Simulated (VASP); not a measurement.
# AlN (P1) in VASP: single point with PBE

Aim: the single point of AlN with PBE.

Everything below comes from runs of VASP 6.6.1. Logs are shortened: lines on timing, memory, paths and dates and some standing lists are left out, and cuts for length are marked.

## 1. The cell of the first run

The typed cell holds 32 atoms: a = 6.260 Å, b = 6.260 Å, c = 10.036 Å, α = 90.00°, β = 90.00°, γ = 120.00°.

## 2. Single point, PBE

The input, INCAR:

```
PREC = Accurate
ENCUT = 600
EDIFF = 1E-6
ISMEAR = 0
SIGMA = 0.02
LREAL = Auto
LASPH = T
NELM = 120
ALGO = Normal
ISIF = 2
LWAVE = F
LCHARG = T
GGA = PE
LELF = T
LVHAR = T
NBANDS = 86
GGA_COMPAT = F
```

The input, KPOINTS:

```
Automatic mesh
0
Gamma
  2 2 2
```

The input, POSCAR:

```
AlN
1.0
    3.1302036258     -5.4216717179      0.0000000000
    3.1302036258      5.4216717179      0.0000000000
    0.0000000000      0.0000000000     10.0360387592
Al N
16 16
Direct
    0.6669623016      0.3343957655      0.2498179893
    0.6670454625      0.3343863787      0.7498233783
    0.1669076210      0.3342225563      0.2498185302
    0.1669245692      0.3343791237      0.7499021535
    0.6669176762      0.8342798107      0.2499091620
    0.6669674170      0.8343240710      0.7499436352
    0.1669421738      0.8343152656      0.2498374025
    0.1670125359      0.8343906167      0.7498434421
    0.3335829689      0.1676660586      0.4998865909
    0.3335895297      0.1676033791      0.9998437356
    0.8336269141      0.1676675506      0.4998496740
    0.8335627237      0.1676276345      0.9998578438
    0.3336289692      0.6676148000      0.4998374770
    0.3336025492      0.6676599550      0.9998608662
    0.8336515303      0.6676824341      0.4998800026
    0.8336255582      0.6676199810      0.9998274949
    0.6669565069      0.3343610279      0.4407538582
    0.6669249218      0.3342453673      0.9407613233
    0.1669486889      0.3342856923      0.4407250805
    0.1668777386      0.3342637677      0.9407714812
    0.6669308599      0.8343045498      0.4407868329
    0.6669237905      0.8342642273      0.9406672605
    0.1669443351      0.8343036669      0.4407333665
    0.1669310533      0.8342238611      0.9407651240
    0.3336382359      0.1676302358      0.1907459344
    0.3336324869      0.1676620083      0.6908228415
    0.8335509290      0.1675855232      0.1907286998
    0.8336829119      0.1676696147      0.6907427750
    0.3335947526      0.6676111195      0.1907786618
    0.3336646423      0.6676602432      0.6907607829
    0.8336038518      0.6677141845      0.1907074990
    0.8337371831      0.6676618526      0.6907538784
```

Potentials or basis: VASP PAW PBE potentials, release 64 (Al, N).

Command:

```bash
> cat potpaw_PBE.64/Al/POTCAR potpaw_PBE.64/N/POTCAR > POTCAR
> mpirun -np 1 vasp_std > vasp.out
```

OUTCAR:

```text
PREC = Accurate
   ENCUT = 600
   EDIFF = 1E-6
   ISMEAR = 0
   LREAL = Auto
   LASPH = T
   NELM = 120
   ISIF = 2
   GGA = PE

 ion  position               nearest neighbor table
   1  0.667  0.334  0.250-  25 1.90  31 1.90  27 1.90  17 1.92  16 3.09  12 3.09  10 3.09  15 3.09
                            11 3.09   9 3.09   5 3.13   7 3.13   3 3.13   3 3.13   7 3.13   5 3.13
   2  0.667  0.334  0.750-  32 1.90  28 1.90  26 1.90  18 1.92  15 3.09  11 3.09  16 3.09   9 3.09
                            12 3.09  10 3.09   4 3.13   6 3.13   8 3.13   8 3.13   6 3.13   4 3.13
   3  0.167  0.334  0.250-  25 1.90  27 1.90  29 1.90  19 1.92  10 3.09  12 3.09  14 3.09  11 3.09
                             9 3.09  13 3.09   7 3.13   5 3.13   1 3.13   1 3.13   5 3.13   7 3.13
   4  0.167  0.334  0.750-  28 1.90  30 1.90  26 1.90  20 1.92  14 3.09  12 3.09  10 3.09  13 3.09
                             9 3.09  11 3.09   2 3.13   8 3.13   6 3.13   6 3.13   8 3.13   2 3.13
   5  0.667  0.834  0.250-  31 1.90  29 1.90  27 1.90  21 1.92  13 3.09  11 3.09  15 3.09  14 3.09
                            12 3.09  16 3.09   1 3.13   3 3.13   7 3.13   7 3.13   3 3.13   1 3.13
   6  0.667  0.834  0.750-  30 1.90  28 1.90  32 1.90  22 1.91  16 3.09  12 3.09  14 3.09  15 3.09
                            11 3.09  13 3.09   2 3.13   8 3.13   4 3.13   4 3.13   8 3.13   2 3.13
   7  0.167  0.834  0.250-  25 1.90  29 1.90  31 1.90  23 1.92  14 3.09  10 3.09  16 3.09  13 3.09
                            15 3.09   9 3.09   3 3.13   1 3.13   5 3.13   5 3.13   1 3.13   3 3.13
   8  0.167  0.834  0.750-  26 1.90  32 1.90  30 1.90  24 1.92   9 3.09  10 3.09  15 3.09  16 3.09
                            14 3.09  13 3.09   4 3.13   2 3.13   6 3.13   6 3.13   2 3.13   4 3.13
   9  0.334  0.168  0.500-  19 1.90  17 1.90  23 1.90  26 1.92   8 3.09   2 3.09   3 3.09   4 3.09
[... 17 lines left out ...]
  19  0.167  0.334  0.441-   9 1.90  13 1.90  11 1.90   3 1.92
  20  0.167  0.334  0.941-  12 1.90  10 1.90  14 1.90   4 1.92
  21  0.667  0.834  0.441-  13 1.90  15 1.90  11 1.90   5 1.92
  22  0.667  0.834  0.941-  14 1.90  16 1.90  12 1.90   6 1.91
[... 8 lines left out ...]
  31  0.834  0.668  0.191-   5 1.90   1 1.90   7 1.90  16 1.92
  32  0.834  0.668  0.691-   2 1.90   8 1.90   6 1.90  15 1.92

  LATTYP: Found a hexagonal cell.
 ALAT       =     6.2604072516
 C/A-ratio  =     1.6030967884

  Lattice vectors:

 A1 = (   3.1302036258,  -5.4216717179,   0.0000000000)
 A2 = (   3.1302036258,   5.4216717179,   0.0000000000)
 A3 = (   0.0000000000,   0.0000000000,  10.0360387592)

Analysis of symmetry for initial positions (statically):
=====================================================================
 Subroutine PRICEL returns:
 Original cell was already a primitive cell.

 Routine SETGRP: Setting up the symmetry group for a
 hexagonal supercell.

 Subroutine GETGRP returns: Found  1 space group operations
 (whereof  1 operations were pure point group operations)
 out of a pool of 24 trial point group operations.

The static configuration has the point symmetry C_1 .

Analysis of symmetry for dynamics (positions and initial velocities):
=====================================================================
 Subroutine PRICEL returns:
 Original cell was already a primitive cell.

 Routine SETGRP: Setting up the symmetry group for a
 hexagonal supercell.

 Subroutine GETGRP returns: Found  1 space group operations
 (whereof  1 operations were pure point group operations)
 out of a pool of 24 trial point group operations.

The dynamic configuration has the point symmetry C_1 .

 Subroutine INISYM returns: Found  1 space group operations
 (whereof  1 operations are pure point group operations),
 and found     1 'primitive' translations

----------------------------------------------------------------------------------------

                                     Primitive cell

  volume of cell :     340.6420

  direct lattice vectors                    reciprocal lattice vectors
     3.130203626 -5.421671718  0.000000000     0.159734017 -0.092222478  0.000000000
     3.130203626  5.421671718  0.000000000     0.159734017  0.092222478  0.000000000
     0.000000000  0.000000000 10.036038759     0.000000000  0.000000000  0.099640907

  length of vectors
     6.260407252  6.260407252 10.036038759     0.184444956  0.184444956  0.099640907

  position of ions in fractional coordinates (direct lattice)
     0.666962302  0.334395765  0.249817989
     0.667045462  0.334386379  0.749823378
     0.166907621  0.334222556  0.249818530
     0.166924569  0.334379124  0.749902154
     0.666917676  0.834279811  0.249909162
     0.666967417  0.834324071  0.749943635
[... 24 lines left out ...]
     0.833603852  0.667714184  0.190707499
     0.833737183  0.667661853  0.690753878

  ion indices of the primitive-cell ions
   primitive index   ion index
                 1           1
                 2           2
                 3           3
                 4           4
                 5           5
                 6           6
[... 24 lines left out ...]
                31          31
                32          32

----------------------------------------------------------------------------------------

 KPOINTS: Automatic mesh

Automatic generation of k-mesh.
 Grid dimensions read from file:
 generate k-points for:    2    2    2

 Generating k-lattice:

  Cartesian coordinates                     Fractional coordinates (reciprocal lattice)
     0.079867009 -0.046111239  0.000000000     0.500000000  0.000000000  0.000000000
     0.079867009  0.046111239  0.000000000     0.000000000  0.500000000  0.000000000
     0.000000000  0.000000000  0.049820453     0.000000000  0.000000000  0.500000000

  Length of vectors
     0.092222478  0.092222478  0.049820453

  Shift w.r.t. Gamma in fractional coordinates (k-lattice)
     0.000000000  0.000000000  0.000000000

 Subroutine IBZKPT returns following result:
 ===========================================

 Found      8 irreducible k-points:

 Following reciprocal coordinates:
            Coordinates               Weight
  0.000000  0.000000  0.000000      1.000000
  0.500000  0.000000  0.000000      1.000000
  0.000000  0.500000  0.000000      1.000000
  0.500000  0.500000  0.000000      1.000000
  0.000000  0.000000  0.500000      1.000000
  0.500000  0.000000  0.500000      1.000000
  0.000000  0.500000  0.500000      1.000000
  0.500000  0.500000  0.500000      1.000000
   k-points           NKPTS =      8   k-points in BZ     NKDIM =      8   number of bands    NBANDS=     86
   number of dos      NEDOS =    301   number of ions     NIONS =     32
   total plane-waves  NPLWV = 200000
   dimension x,y,z NGX =    50 NGY =   50 NGZ =   80
   dimension x,y,z NGXF=   100 NGYF=  100 NGZF=  160
   ions per type =              16  16
   NGX,Y,Z   is equivalent  to a cutoff of  13.28, 13.28, 13.25 a.u.
   NGXF,Y,Z  is equivalent  to a cutoff of  26.56, 26.56, 26.50 a.u.
 SYSTEM =  unknown system
   PREC   = accura    normal or accurate (medium, high low for compatibility)
   ISTART =      0    job   : 0-new  1-cont  2-samecut
   ICHARG =      2    charge: 1-file 2-atom 10-const
   ISPIN  =      1    spin polarized calculation?
   LNONCOLLINEAR =      F non collinear calculations
   LSORBIT =      F    spin-orbit coupling
   LASPH  =      T    aspherical Exc in radial PAW
   ENCUT  =  600.0 eV  44.10 Ry    6.64 a.u.  12.50 12.50 20.04*2*pi/ulx,y,z
   NELM   =    120;   NELMIN=  2; NELMDL= -5     # of ELM steps
   EDIFF  = 0.1E-05   stopping-criterion for ELM
   LREAL  =      T    real-space projection
   EDIFFG = 0.1E-04   stopping-criterion for IOM
   NSW    =      0    number of steps for IOM
   IBRION =     -1    ionic relax: 0-MD 1-quasi-New 2-CG
   NFREE  =      0    steps in history (QN), initial steepest desc. (CG)
   ISIF   =      2    stress and relaxation
   ISYM   =      2    0-nonsym 1-usesym 2-fastsym
   POTIM  = 0.5000    time-step for ionic-motion
   TEBEG  =    0.0;   TEEND  =   0.0 temperature during run
   PSTRESS=    0.0 pullay stress
   NELECT =     128.0000    total number of electrons
   NUPDOWN=      -1.0000    fix difference up-down
   EMIN   =  10.00;   EMAX   =-10.00  energy-range for DOS
   EFERMI =   0.00;   METHOD = LEGACY
   ISMEAR =     0;   SIGMA  =   0.02  broadening in eV -4-tet -1-fermi 0-gaus
   EFERMI_NEDOS =   21; number of points for ismear=-14 and -15
   IALGO  =     38    algorithm
   IMIX   =      4    mixing-type and parameters
     AMIX     =   0.40;   BMIX     =  1.00
     AMIX_MAG =   1.60;   BMIX_MAG =  1.00
  volume/ion in A,a.u.               =      10.65        71.84
  Fermi-wavevector in a.u.,A,eV,Ry     =   1.181351  2.232429 18.988142  1.395589
  Thomas-Fermi vector in A             =   2.317626
   LORBIT       =      0    0 simple, 1 ext, 2 COOP (PROOUT), +10 PAW based schemes
   GGA     = PE    functional components
   LHFCALC =     F    Hartree Fock is set to
   AEXX    =    0.0000 exact exchange contribution
   IVDW    =     0    specifies the selected vdW correction
   LEPSILON=     F    determine dielectric tensor
   LRPA    =     F    only Hartree local field effects (RPA)
 non-spin polarized calculation
 Gauss-broadening in eV      SIGMA  =   0.02
  energy-cutoff  :      600.00
  volume of cell :      340.64
 maximum number of plane-waves:     11380
   NGX = 25   NGY = 25   NGZ = 41

 number of electron     127.9999983 magnetization

 Free energy of the ion-electron system (eV)
  ---------------------------------------------------
  ext. energy  EPLUGINS =         0.00000000
  ---------------------------------------------------
  free energy    TOTEN  =      -238.02113195 eV

  energy without entropy =     -238.02113195  energy(sigma->0) =     -238.02113195

 E-fermi :   6.1347     XC(G=0): -10.8240

 val. band max:        5.9806068747   @ k =   0.0000   0.0000   0.0000
 cond. band min:      10.0161216760   @ k =   0.0000   0.0000   0.0000
 fundamental gap:      4.0355148013
 Fermi energy:         6.1347100097

 k-point     1 :       0.0000    0.0000    0.0000
  band No.  band energies     occupation
      1      -9.0943      2.00000
      2      -8.2290      2.00000
      3      -8.2285      2.00000
      4      -7.1789      2.00000
      5      -7.1785      2.00000
      6      -7.1777      2.00000
[... 621 lines left out ...]
     75      13.1704      0.00000
     76      13.1709      0.00000
 [bands above 76 left out]

------------------------ aborting loop because EDIFF is reached ----------------------------------------

  FORCE on cell =-STRESS in cart. coord.  units (eV):
  Direction    XX          YY          ZZ          XY          YZ          ZX
  --------------------------------------------------------------------------------------
  -------------------------------------------------------------------------------------
  Total       -0.5743648     -0.5867639     -1.5479917     -0.0101966     -0.0107730     -0.0055347
  in kB       -2.7014707     -2.7597888     -7.2808331     -0.0479586     -0.0506696     -0.0260320
  external PRESSURE =      -4.2473642 kB  Pullay stress =       0.0000000 kB

 VOLUME and BASIS-vectors are now :
 -----------------------------------------------------------------------------
  energy-cutoff  :      600.00
  volume of cell :      340.64
      direct lattice vectors                 reciprocal lattice vectors
     3.130203626 -5.421671718  0.000000000     0.159734017 -0.092222478  0.000000000
     3.130203626  5.421671718  0.000000000     0.159734017  0.092222478  0.000000000
     0.000000000  0.000000000 10.036038759     0.000000000  0.000000000  0.099640907

 POSITION                                       TOTAL-FORCE (eV/Angst)
 -----------------------------------------------------------------------------------
      3.13445     -1.80307      2.50718        -0.004152     -0.006663      0.005252
      3.13469     -1.80357      7.52526        -0.007855     -0.002794      0.005203
      1.56864      0.90713      2.50719         0.001887      0.002433      0.002281
      1.56918      0.90788      7.52605        -0.000142     -0.009240     -0.004968
      4.69905      0.90738      2.50810         0.000331      0.001902     -0.005665
      4.69935      0.90735      7.52646         0.000517     -0.004495     -0.023837
[... 24 lines left out ...]
      4.69943     -0.89940      1.91395        -0.000150     -0.002586      0.004259
      4.69968     -0.90041      6.93243        -0.000683      0.012735      0.003307
 -----------------------------------------------------------------------------------
    total drift:                               -0.047655     -0.057508      0.010367

  FREE ENERGIE OF THE ION-ELECTRON SYSTEM (eV)
  ---------------------------------------------------
  free  energy   TOTEN  =      -238.0211319479 eV

  energy  without entropy=     -238.0211319479  energy(sigma->0) =     -238.02113195
```

Run time: 9.5 min. Hardware: 1 thread of Oxide Virtual Turin-like, shared host; peak memory 0.5 GiB.

Results:

* Free energy: -238.0211 eV
* Pressure: -0.4 GPa
* Largest force: 0.024 eV/Å
* Band gap on the k mesh: 4.04 eV

Forces on the atoms (eV/Å):
```
Al  -0.004 -0.007  0.005
Al  -0.008 -0.003  0.005
Al   0.002  0.002  0.002
Al   0.000 -0.009 -0.005
Al   0.000  0.002 -0.006
Al   0.001 -0.004 -0.024
Al  -0.001 -0.002  0.002
Al  -0.004 -0.008  0.003
Al   0.000 -0.008 -0.002
Al  -0.001  0.000 -0.001
Al  -0.002  0.000  0.000
Al  -0.003 -0.007 -0.001
Al  -0.002  0.004  0.004
Al  -0.004 -0.009  0.002
Al  -0.002 -0.002 -0.003
Al  -0.004  0.002  0.000
N   -0.001  0.001 -0.001
N    0.004  0.006 -0.004
N    0.000  0.003  0.001
N    0.005  0.000  0.003
N    0.004 -0.001 -0.003
N    0.003  0.002  0.020
N    0.004  0.002  0.004
N    0.006  0.007 -0.003
N    0.000  0.003 -0.003
N    0.006  0.006 -0.008
N    0.003  0.003  0.005
N   -0.004  0.004  0.002
N    0.001  0.001 -0.004
N    0.002  0.003 -0.001
N    0.000 -0.003  0.004
N   -0.001  0.013  0.003
```

Levels at points of the mesh, in eV from the valence-band top:
| k point | band 60 | band 61 | band 62 | band 63 | band 64 | band 65 | band 66 | band 67 | band 68 | band 69 |
| --- | --- | --- | --- | --- | --- | --- | --- | --- | --- | --- |
| (0.00, 0.00, 0.00) | -0.54 | -0.54 | -0.21 | -0.21 | 0.00 | 4.04 | 5.23 | 5.23 | 5.23 | 5.23 |
| (0.50, 0.00, 0.00) | -0.96 | -0.43 | -0.43 | -0.41 | -0.41 | 5.70 | 5.70 | 6.05 | 6.05 | 6.43 |
| (0.00, 0.50, 0.00) | -0.96 | -0.43 | -0.43 | -0.41 | -0.41 | 5.70 | 5.70 | 6.05 | 6.05 | 6.43 |
| (0.50, 0.50, 0.00) | -0.96 | -0.43 | -0.43 | -0.41 | -0.41 | 5.70 | 5.70 | 6.05 | 6.05 | 6.43 |
| (0.00, 0.00, 0.50) | -0.76 | -0.31 | -0.31 | -0.31 | -0.31 | 5.00 | 5.00 | 5.00 | 5.00 | 5.00 |
| (0.50, 0.00, 0.50) | -0.63 | -0.61 | -0.61 | -0.60 | -0.60 | 5.91 | 5.91 | 5.91 | 5.91 | 6.13 |
| (0.00, 0.50, 0.50) | -0.63 | -0.61 | -0.61 | -0.60 | -0.60 | 5.91 | 5.91 | 5.91 | 5.91 | 6.13 |
| (0.50, 0.50, 0.50) | -0.63 | -0.61 | -0.61 | -0.61 | -0.60 | 5.91 | 5.91 | 5.91 | 5.91 | 6.13 |

Caveat: the k points lie up to 0.58 Å⁻¹ apart.
